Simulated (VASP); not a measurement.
A run of VASP 6.6.1 is set up as follows.

File INCAR:

```
  PREC = Accurate
  ENCUT = 520
  EDIFF = 1E-7
  ISMEAR = -1
  SIGMA = 0.1
  LREAL = F
  LASPH = T
  NELM = 60
  ALGO = Normal
  ISIF = 2
  LWAVE = F
  LCHARG = F
  GGA = RE
  NBANDS = 28
```

The input KPOINTS:

```
regular mesh
0
Gamma
  9 9 12
```

Contents of POSCAR:

```
Pb
1.0
    5.7525307921      0.0000000000      0.0000000000
   -2.8762653961      4.9818378020      0.0000000000
    0.0000000000      0.0000000000      3.4723256094
Pb
3
Direct
    0.0000000000      0.0000000000      0.0000000000
    0.3333333333      0.6666666667      0.5000000000
    0.6666666667      0.3333333333      0.5000000000
```

Potentials or basis: VASP PAW PBE potentials, release 64 (Pb_d).

Run with:

```console
$ cat potpaw_PBE.64/Pb_d/POTCAR > POTCAR
$ mpirun -np 1 vasp_std > vasp.out
```

Task: What does it give for the band gap on the k mesh?

Result: Zero (bands 21 and 22 overlap by 3.41 eV).

Task: Predict the pressure.

Result: -0.1 GPa.

Stress tensor (GPa, compression positive):
```
-0.17  0.00  0.00
 0.00 -0.17  0.00
 0.00  0.00 -0.08
```

Caveat: the PAW data sets were made with another functional, which shifts forces and pressure a little; spin-orbit coupling is left out, which moves the levels of the heavy elements.

Timing: the revPBE single point behind this (3 atoms in its input) took 2.5 min of wall time on one MPI rank of Intel Xeon Platinum 8488C (Sapphire Rapids). The host was shared with other jobs.
